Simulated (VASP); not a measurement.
# TaN in VASP: notebook, part 3 of 3

VASP 6.6.1.

## (5) Electric field gradients, PBEsol (equal xy, yz and zx shear strains of +1 %)

The input, INCAR:

```
SYSTEM = TaN
PREC = Accurate ; ENCUT = 520
EDIFF = 1E-8 ; ISMEAR = -1
SIGMA = 0.02 ; LREAL = .FALSE.
LASPH = .TRUE. ; NELM = 100
ALGO = Normal ; ISIF = 2
LWAVE = .FALSE. ; LCHARG = .FALSE.
GGA = PS ; LEFG = .TRUE.
NBANDS = 15
```

The input, KPOINTS:

```
Automatic mesh
0
G
  12 12 10
  0 0 0
```

The input, POSCAR:

```
TaN
1.0
    2.9379988584      0.0146899943      0.0146899943
   -1.4562775210      2.5370366506      0.0053769111
    0.0144150000      0.0144150000      2.8830000000
Ta N
1 1
Direct
    0.3333333333      0.6666666667      0.5000000000
    0.0000000000      0.0000000000      0.0000000000
```

Potentials or basis: VASP PAW PBE potentials, release 64 (Ta_pv, N).

Command:

```sh
cat potpaw_PBE.64/Ta_pv/POTCAR potpaw_PBE.64/N/POTCAR > POTCAR
mpirun -np 1 vasp_std > vasp.out
```

OUTCAR:

```text
SYSTEM = TaN
   PREC = Accurate
   ENCUT = 520
   EDIFF = 1E-8
   ISMEAR = -1
   LREAL = .FALSE.
   LASPH = .TRUE.
   NELM = 100
   ISIF = 2
   GGA = PS

 ion  position               nearest neighbor table
   1  0.333  0.667  0.500-   2 2.22   2 2.22   2 2.22   2 2.22   2 2.24   2 2.25
   2  0.000  0.000  0.000-   1 2.22   1 2.22   1 2.22   1 2.22   1 2.24   1 2.25

  LATTYP: Found a triclinic cell.
 ALAT       =     2.9380723075
 B/A-ratio  =     1.7245160447
 C/A-ratio  =     1.3945312755
 COS(alpha) =     0.0010167455
 COS(beta)  =     0.3577149094
 COS(gamma) =     0.8647750968

  Lattice vectors:

 A1 = (   2.9379988584,   0.0146899943,   0.0146899943)
 A2 = (   4.3942763794,  -2.5223466563,   0.0093130832)
 A3 = (   1.4673063374,   2.5373116449,  -2.8629330946)

Analysis of symmetry for initial positions (statically):
=====================================================================
 Subroutine PRICEL returns:
 Original cell was already a primitive cell.

 Routine SETGRP: Setting up the symmetry group for a
 triclinic supercell.

 Subroutine GETGRP returns: Found  1 space group operations
 (whereof  1 operations were pure point group operations)
 out of a pool of  2 trial point group operations.

The static configuration has the point symmetry C_1 .

Analysis of symmetry for dynamics (positions and initial velocities):
=====================================================================
 Subroutine PRICEL returns:
 Original cell was already a primitive cell.

 Routine SETGRP: Setting up the symmetry group for a
 triclinic supercell.

[... 578 lines left out ...]
      4      -7.3070      2.00000
      5       0.1845      2.00000
      6       3.0100      2.00000
      7       3.4411      2.00000
      8       6.4034      2.00000
      9       9.9675      0.00000
     10      10.2002      0.00000
     11      12.5076      0.00000
     12      14.6978      0.00000
     13      17.1545      0.00000
     14      20.8604      0.00000
     15      21.5151      0.00000

 [... further k-points ...]

------------------------ aborting loop because EDIFF is reached ----------------------------------------

  FORCE on cell =-STRESS in cart. coord.  units (eV):
  Direction    XX          YY          ZZ          XY          YZ          ZX
  --------------------------------------------------------------------------------------
  -------------------------------------------------------------------------------------
  Total       -0.5437379     -0.5172619     -0.5417821     -0.2925994     -0.3236645     -0.3239110
  in kB      -40.4253831    -38.4569643    -40.2799755    -21.7539421    -24.0635439    -24.0818736
  external PRESSURE =     -39.7207743 kB  Pullay stress =       0.0000000 kB

 VOLUME and BASIS-vectors are now :
 -----------------------------------------------------------------------------
  energy-cutoff  :      520.00
  volume of cell :       21.55
      direct lattice vectors                 reciprocal lattice vectors
     2.937998858  0.014689994  0.014689994     0.339406947  0.194827721 -0.002671173
    -1.456277521  2.537036651  0.005376911    -0.001955435  0.393042355 -0.001955435
     0.014415000  0.014415000  2.883000000    -0.001725762 -0.001725762  0.346878166

 POSITION                                       TOTAL-FORCE (eV/Angst)
 -----------------------------------------------------------------------------------
      0.01569      1.70346      1.44998         0.011103     -0.000299     -0.005194
      0.00000      0.00000      0.00000        -0.011103      0.000299      0.005194
 -----------------------------------------------------------------------------------
    total drift:                                0.000080     -0.000010      0.000020

  FREE ENERGIE OF THE ION-ELECTRON SYSTEM (eV)
  ---------------------------------------------------
  free  energy   TOTEN  =       -23.7984542859 eV

  energy  without entropy=      -23.7983156854  energy(sigma->0) =      -23.79838499

 Electric field gradients (V/A^2)
---------------------------------------------------------------------
 ion       V_xx      V_yy      V_zz      V_xy      V_xz      V_yz
---------------------------------------------------------------------
   1      -9.685    -9.635    19.319    12.526    22.359    22.368
   2      -0.186    -0.198     0.385     0.903     1.242     1.243
---------------------------------------------------------------------

 Electric field gradients after diagonalization (V/A^2)
 (convention: |V_zz| > |V_xx| > |V_yy|)
----------------------------------------------------------------------
 ion       V_xx      V_yy      V_zz     asymmetry (V_yy - V_xx)/ V_zz
----------------------------------------------------------------------
   1     -22.186   -21.586    43.772       0.014
   2      -1.217    -1.095     2.313       0.053
----------------------------------------------------------------------

           NMR quadrupolar parameters

 Cq : quadrupolar parameter    Cq=e*Q*V_zz/h
 eta: asymmetry parameters     (V_yy - V_xx)/ V_zz
 Q  : nuclear electric quadrupole moment in mb (millibarn)
----------------------------------------------------------------------
 ion       Cq(MHz)       eta       Q (mb)
----------------------------------------------------------------------
   1       0.106       0.014       1.000
   2       0.006       0.053       1.000
----------------------------------------------------------------------
```

OSZICAR:

```text
N       E                     dE             d eps       ncg     rms          rms(c)
DAV:   1     0.897291795304E+02    0.89729E+02   -0.87626E+03 21728   0.113E+03
DAV:   2    -0.233200248522E+02   -0.11305E+03   -0.10650E+03 26123   0.306E+02
DAV:   3    -0.261260919065E+02   -0.28061E+01   -0.27924E+01 24646   0.448E+01
DAV:   4    -0.261375954675E+02   -0.11504E-01   -0.11500E-01 28342   0.311E+00
DAV:   5    -0.261376651938E+02   -0.69726E-04   -0.69723E-04 25052   0.225E-01    0.238E+01
DAV:   6    -0.239038430580E+02    0.22338E+01   -0.35113E+00 28986   0.224E+01    0.102E+01
DAV:   7    -0.238348116907E+02    0.69031E-01   -0.55756E-01 23603   0.583E+00    0.692E+00
DAV:   8    -0.238059797718E+02    0.28832E-01   -0.15497E-01 27516   0.327E+00    0.145E+00
DAV:   9    -0.237985840941E+02    0.73957E-02   -0.15954E-02 24443   0.103E+00    0.191E-01
DAV:  10    -0.237985321937E+02    0.51900E-04   -0.10950E-03 26949   0.388E-01    0.896E-02
DAV:  11    -0.237984540572E+02    0.78137E-04   -0.95811E-05 25514   0.107E-01    0.108E-02
DAV:  12    -0.237984544883E+02   -0.43116E-06   -0.12683E-05 23316   0.312E-02    0.462E-03
DAV:  13    -0.237984543859E+02    0.10241E-06   -0.30976E-08 28034   0.177E-03    0.272E-03
DAV:  14    -0.237984542935E+02    0.92416E-07   -0.19922E-08 24587   0.141E-03    0.488E-04
DAV:  15    -0.237984542859E+02    0.75781E-08   -0.15409E-09 11308   0.356E-04
   1 F= -.23798454E+02 E0= -.23798385E+02  d E =-.138600E-03
```

Wall time 2.4 min (1 thread of Intel Xeon 8481C, shared host); peak memory 0.35 GiB.

What came out:

```
Free energy                             : -23.7985 eV
Pressure                                : -4.0 GPa
Largest force                           : 0.012 eV/Å
Band gap on the k mesh                  : zero (bands 8 and 9 overlap by 0.32 eV)
Largest electric field gradient by atom : Ta +43.8; N +2.3 V/Å²
```

Forces in eV/Å, atoms in the order of the input:
```
Ta   0.011  0.000 -0.005
N   -0.011  0.000  0.005
```

Electric field gradients, principal values (V/Å²):
```tsv
atom	least	middle	greatest (by size)
1 Ta	-21.586	-22.186	43.772
2 N	-1.095	-1.217	2.313
```

Caveat: the cell differs from its parent crystal (equal xy, yz and zx shear strains of +1 %); the cell stands under tension; without QUAD_EFG the Cq values of the log hold for a quadrupole moment of 1 mb, not for the nuclei; the PAW data sets were made with another functional, which shifts forces and pressure a little; spin-orbit coupling is left out, which moves the levels of the heavy elements.

## (6) The runs side by side

| cell | gap on the mesh (eV) | pressure (GPa) | largest force (eV/Å) |
| --- | --- | --- | --- |
| a = 2.938, b = 2.938, c = 2.912 Å, angles 90.0, 90.0, 120.0°, 2 atoms | none | -7.7 | - |
| a = 2.938, b = 2.963, c = 2.883 Å, angles 90.4, 91.1, 120.9°, 2 atoms | none | -3.6 | 0.06 |
| a = 2.938, b = 2.925, c = 2.883 Å, angles 89.8, 89.4, 119.6°, 2 atoms | none | -4.0 | 0.01 |

Alike in all rows: task electric field gradients; level PBEsol; potentials or basis VASP PAW PBE potentials, release 64 (Ta_pv, N); no spin polarisation; k mesh 12 × 12 × 10; cutoff (eV) 520; smearing fermi-dirac 0.02 eV.

Caveats: the PAW data sets were made with another functional, which shifts forces and pressure a little; spin-orbit coupling is left out, which moves the levels of the heavy elements; the cell stands under tension (at least some runs); the stress differs along the axes, from -12 to -5 GPa (at least some runs).

Absolute energies hang on the potentials; compare differences alone.
